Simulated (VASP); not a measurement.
The system is Ru.

```
Ru
1.0
    -1.48458    1.48458    1.48458
     1.48458   -1.48458    1.48458
     1.48458    1.48458   -1.48458
Ru
1
Direct
  0.00000 0.00000 0.00000
```

This isn't the form of Ru at room conditions, which is hcp.

* Program: VASP 6.6.1
* Task: relaxation of cell and atoms
* Functional: LDA
* Potentials or basis: VASP PAW LDA potentials, release 64 (Ru_pv)
* Cutoff: 500 eV
* k mesh: 21 × 21 × 21
* Occupations: fermi-dirac, width 0.1 eV
* Spin: no spin polarisation

At the start: pressure 12.3 GPa; volume 13.09 Å³/atom.

**Question.** Where does the relaxation end?

**Answer.** Over 4 steps the energy falls by 17.1 meV/atom and the volume is 13.55 Å³/atom (+3.5 %); space group Im-3m (No. 229, to 0.1 Å) before and after.

Step by step:
| step | energy change (eV) | largest force (eV/Å) | pressure (GPa) | volume (Å³) |
| --- | --- | --- | --- | --- |
| 1 | 0.0000 | 0.0000 | 12.32 | 13.09 |
| 2 | 0.1288 | 0.0000 | -27.32 | 15.09 |
| 3 | -0.0170 | 0.0000 | -0.54 | 13.57 |
| 4 | -0.0171 | 0.0000 | -0.02 | 13.55 |

Final structure:
```yaml
crystal:
  lattice:
    - [-1.50178, 1.50178, 1.50178]
    - [1.50178, -1.50178, 1.50178]
    - [1.50178, 1.50178, -1.50178]
  atoms:
    - { symbol: Ru, position: [0.00000, 0.00000, 0.00000] }
```

Timing: the LDA cell relaxation behind this took 83 s on one MPI rank of Intel Xeon 8481C. The command was `mpirun -np 1 vasp_std > vasp.out`. The host was shared with other jobs.
